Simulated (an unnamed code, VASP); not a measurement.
Rb: VASP beside the unnamed code

INCAR

```
SYSTEM = Rb
ALGO     = Normal         ! electronic algorithm
EDIFF    = 1E-6           ! SCF threshold, eV
ENCUT    = 520            ! plane-wave cutoff, eV
GGA      = CA             ! functional
ISIF     = 2              ! what is computed and relaxed
ISMEAR   = 0              ! smearing method
LASPH    = .TRUE.         ! aspherical terms in the spheres
LCHARG   = .FALSE.        ! write CHGCAR
LREAL    = .FALSE.        ! projectors in reciprocal space
LWAVE    = .FALSE.        ! write WAVECAR
NBANDS   = 10             ! bands
NELM     = 80             ! most SCF steps
PREC     = Accurate       ! precision mode
SIGMA    = 0.2            ! smearing width, eV
```

The input KPOINTS:

```
k-points
0
G
  8 8 8
  0 0 0
```

The input POSCAR:

```
Rb
1.0
   -2.6859640533      2.6859640533      2.6859640533
    2.6859640533     -2.6859640533      2.6859640533
    2.6859640533      2.6859640533     -2.6859640533
Rb
1
Direct
    0.0000000000      0.0000000000      0.0000000000
```

Input for the unnamed code:

```yaml
crystal:
  lattice:
    - [-2.6859640533, 2.6859640533, 2.6859640533]
    - [2.6859640533, -2.6859640533, 2.6859640533]
    - [2.6859640533, 2.6859640533, -2.6859640533]
  atoms:
    - { symbol: Rb, position: [0.0, 0.0, 0.0] }
hamiltonian:
  xc: lda
  pseudopotentials:
    kind: paw
    paw:
      Rb: "pseudopotentials/Rb.paw"
basis:
  ecutwfc: 420
  fft_grid_basis: typed
kpoints:
  mp_grid: { grid: [8, 8, 8], shift: [0, 0, 0] }
magnetization:
  spin_polarized: false
scf:
  occupations: { method: gaussian, width: 0.2 }
  lower_state_search: "off"
output:
  stress: true
```

Alike in both runs: task single point; functional LDA; k mesh 8 × 8 × 8; occupations gaussian, width 0.2 eV; no spin polarisation.

|  | VASP | unnamed code |
| --- | --- | --- |
| version | VASP 6.6.1 | unnamed code |
| potentials or method | VASP PAW LDA potentials, release 64 (Rb_sv), cutoff 520 eV | plane waves (420 eV) with PAW, scalar-relativistic |
| valence electrons in the cell | 9 | 9 |

```csv
,VASP,unnamed code,unnamed code less VASP
pressure (GPa),0.0,0.0,0.00
```

LDA's correlation is that of Perdew and Zunger in VASP and of Perdew and Wang (1992) in the unnamed code.

Time and hardware:

- unnamed code: 0.63 s of wall time on 2 threads of an Arm Neoverse V2, started by `dft run input.yaml --threads 2 --pin off --max-ram 5120MiB --backend cpu --events-out ev --progress --plain --runs-dir out`.

Each run was timed once on a shared host, so it is rough. A run may also have computed things that aren't shown. The unnamed code was a development build. These times show the scale of the cost.
